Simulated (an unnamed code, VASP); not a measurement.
## Two plane-wave programs on Mo

File POSCAR:

```
Mo
1.0
   -1.5624035240      1.5624035240      1.5624035240
    1.5624035240     -1.5624035240      1.5624035240
    1.5624035240      1.5624035240     -1.5624035240
Mo
1
Direct
    0.0000000000      0.0000000000      0.0000000000
```

INCAR.step1

```
SYSTEM = Mo
  ALGO = Normal
  EDIFF = 1E-5
  ENCUT = 520
  GGA = PE
  ISIF = 2
  ISMEAR = -1
  LASPH = .TRUE.
  LCHARG = .FALSE.
  LREAL = .FALSE.
  LWAVE = .TRUE.
  NBANDS = 13
  NELM = 100
  PREC = Accurate
  SIGMA = 0.05
```

Contents of INCAR.step2:

```
SYSTEM = Mo
  AEXX = 0.25
  ALGO = Normal
  EDIFF = 1E-7
  ENCUT = 520
  GGA = PE
  ISIF = 2
  ISMEAR = -1
  ISTART = 1
  LASPH = .TRUE.
  LCHARG = .FALSE.
  LHFCALC = .TRUE.
  LREAL = .FALSE.
  LWAVE = .FALSE.
  NBANDS = 13
  NELM = 100
  PREC = Accurate
  PRECFOCK = Normal
  SIGMA = 0.05
```

Contents of KPOINTS:

```
k-points
0
G
  8 8 8
  0 0 0
```

File input:

```
crystal:
  lattice:
    - [-1.562403524, 1.562403524, 1.562403524]
    - [1.562403524, -1.562403524, 1.562403524]
    - [1.562403524, 1.562403524, -1.562403524]
  atoms:
    - { symbol: Mo, position: [0.0, 0.0, 0.0] }
hamiltonian:
  xc: pbe0
  pseudopotentials: { kind: paw }
kpoints:
  mp_grid: { grid: [8, 8, 8] }
scf:
  occupations: { method: fermi_dirac, width: 0.05 }
output:
  forces: true
  stress: true
  eigenvalues: true
```

Alike in both runs: task single point; functional PBE0; k mesh 8 × 8 × 8; occupations fermi-dirac, width 0.05 eV; no spin polarisation.

```csv
,VASP,unnamed code
version,VASP 6.6.1,unnamed code
potentials or method,"VASP PAW PBE potentials, release 64 (Mo_sv)",unnamed-code PAW
plane-wave cutoff (eV),520,420
valence electrons in the cell,14,14
```

VASP gave:

```
gap on the k mesh at the Fermi level (eV) : none
pressure (GPa)                            : 6.0
```

Task: Which values does the unnamed code return?

Result: gap on the k mesh at the Fermi level (eV): none; pressure (GPa): 5.2.

A gap of «none» marks a metal or a gap that the smearing closes.

Time and hardware:

|  | VASP | unnamed code |
| --- | --- | --- |
| wall time | not given | 21 s |
| run on | 1 core | 2 threads |
| processor | virtual AMD Turin | AMD EPYC 7R13 (Zen 3) |
| GPUs | none | 1 NVIDIA H100 GPU |
| launch command | `mpirun -np 1 vasp_std > vasp.out` | not recorded |

Each time is that of a single run on a shared host, so it is rough. A time includes anything else that the run computed. The unnamed code was a development build.
